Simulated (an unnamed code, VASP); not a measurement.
B: VASP beside the unnamed code

```
CELL_PARAMETERS angstrom
1.69695 -2.07372 0.00000
1.69695 2.07372 0.00000
0.00000 0.00000 5.12289
ATOMIC_POSITIONS crystal
B 0.20790 0.79210 0.66773
B 0.79210 0.20790 0.66773
B 0.79210 0.20790 0.33227
B 0.20790 0.79210 0.33227
B 0.29220 0.70780 0.00000
B 0.70780 0.29220 0.00000
```

Alike in both runs: task single point; functional PBE; k mesh 6 × 6 × 4; occupations gaussian, width 0.1 eV; no spin polarisation.

```csv
,VASP,unnamed code
version,VASP 6.6.1,unnamed code
potentials or method,"VASP PAW PBE potentials, release 64 (B)","scalar-relativistic, plane waves, PAW"
plane-wave cutoff (eV),520,420
valence electrons in the cell,18,18
```

The unnamed code gave:

* gap on the k mesh at the Fermi level (eV): none
* rms of the force components (eV/Å): 0.383

Task: What did VASP give for the same quantities?

Result: gap on the k mesh at the Fermi level (eV): none; rms of the force components (eV/Å): 0.380.

Atom by atom the forces differ by 0.003 eV/Å (rms over components). A gap of «none» marks a metal or a gap that the smearing closes.

The k mesh is coarse, so the values compare programs but aren't converged.

Time and hardware:

- unnamed code: 1.3 s of wall time on 1 thread of an Arm Neoverse V1, started by `dft run input.yaml --threads 1 --pin off --max-ram 2560MiB --backend cpu --events-out ev --progress --plain --runs-dir out`.

Each time is that of a single run on a shared host, so it is rough. A time includes anything else that the run computed. The unnamed code was a development build. These times show the scale of the cost.
